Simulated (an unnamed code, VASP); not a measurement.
Mg2S: VASP beside the unnamed code

```
CELL_PARAMETERS angstrom
-2.95887 2.95887 3.45908
2.95887 -2.95887 3.45908
2.95887 2.95887 -3.45908
ATOMIC_POSITIONS crystal
Mg 0.67996 0.17996 0.85992
Mg 0.17996 0.32004 0.50000
Mg 0.32004 0.82004 0.14008
Mg 0.82004 0.67996 0.50000
S 0.25000 0.25000 0.00000
S 0.75000 0.75000 0.00000
```

Alike in both runs: functional PBE; k mesh 10 × 10 × 10; occupations gaussian, width 0.1 eV; no spin polarisation.

The unnamed code relaxed the structure, and its values are those at the end. VASP's run is a single point on that final structure, the one shown.

|  | VASP | unnamed code |
| --- | --- | --- |
| version | VASP 6.6.1 | unnamed code |
| potentials or method | VASP PAW PBE potentials, release 64 (Mg, S) | scalar-relativistic, plane waves, PAW |
| plane-wave cutoff (eV) | 520 | 420 |
| valence electrons in the cell | 20 | 52 |

The unnamed code gave:

| Quantity | Value |
| --- | --- |
| gap on the k mesh at the Fermi level (eV) | none |
| pressure (GPa) | 0.0 |

**Question.** What did VASP give for the same quantities?

**Answer.** gap on the k mesh at the Fermi level (eV): none; pressure (GPa): -0.2.

A gap of «none» marks a metal or a gap that the smearing closes. With one functional, cell and mesh, what is left measures potentials, basis and numerics. VASP's potentials hold 20 valence electrons a cell and the unnamed code's 52, so a difference there can come from the potentials and not from the codes.

Time and hardware:

- unnamed code: 253 s of wall time on 1 thread of an Arm Neoverse V1, started by `dft run input.yaml --threads 1 --pin off --max-ram 2560MiB --backend cpu --events-out ev --progress --plain --runs-dir out`.

Each run was timed once on a host shared with other jobs, which can slow it. The unnamed code's time covers its whole relaxation, of 12 steps. The unnamed code was a development build. These times show the scale of the cost.
